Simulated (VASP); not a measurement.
Here is a VASP 6.6.1 calculation.

File INCAR:

```
SYSTEM = Tl
PREC = Accurate
ENCUT = 600
EDIFF = 1E-6
ISMEAR = 0
SIGMA = 0.1
LREAL = .FALSE.
LASPH = .TRUE.
NELM = 80
ALGO = Normal
ISIF = 3
LWAVE = .FALSE.
LCHARG = .FALSE.
GGA = PE
IBRION = 2
NSW = 90
EDIFFG = -0.04
```

KPOINTS

```
regular mesh
0
G
  4 4 4
  0 0 0
```

Contents of POSCAR:

```
Tl
1.0
    0.0000000000      3.2492284846      3.2492284846
    3.2492284846      0.0000000000      3.2492284846
    3.2492284846      3.2492284846      0.0000000000
Tl
2
Direct
    0.5000000000      0.5000000000      0.5000000000
    0.7500000000      0.7500000000      0.7500000000
```

Potentials or basis: VASP PAW PBE potentials, release 64 (Tl_d).

Run with:

```console
$ cat potpaw_PBE.64/Tl_d/POTCAR > POTCAR
$ mpirun -np 1 vasp_std > vasp.out
```

(1) What does it give for the relaxed cell?

(2) What does it give for the space group after relaxing (to 0.1 Å)?

(3) Predict the relaxed volume.

Answers

(1) a = 4.999 Å, b = 4.999 Å, c = 4.999 Å, α = 60.00°, β = 60.00°, γ = 60.00°.

(2) Fd-3m (No. 227).

(3) 44.17 Å³/atom.

Caveat: the k points lie up to 0.38 Å⁻¹ apart in the final cell, too coarse for converged energies and pressures of a metal; the volume moved by over 15 % at a fixed basis, so the end points are rough.

Time and hardware: the PBE cell relaxation behind this (2 atoms in its input) took 19 s (wall time) on one MPI rank of Intel Xeon 6975P-C (Granite Rapids). The host was shared, so the time is rough.
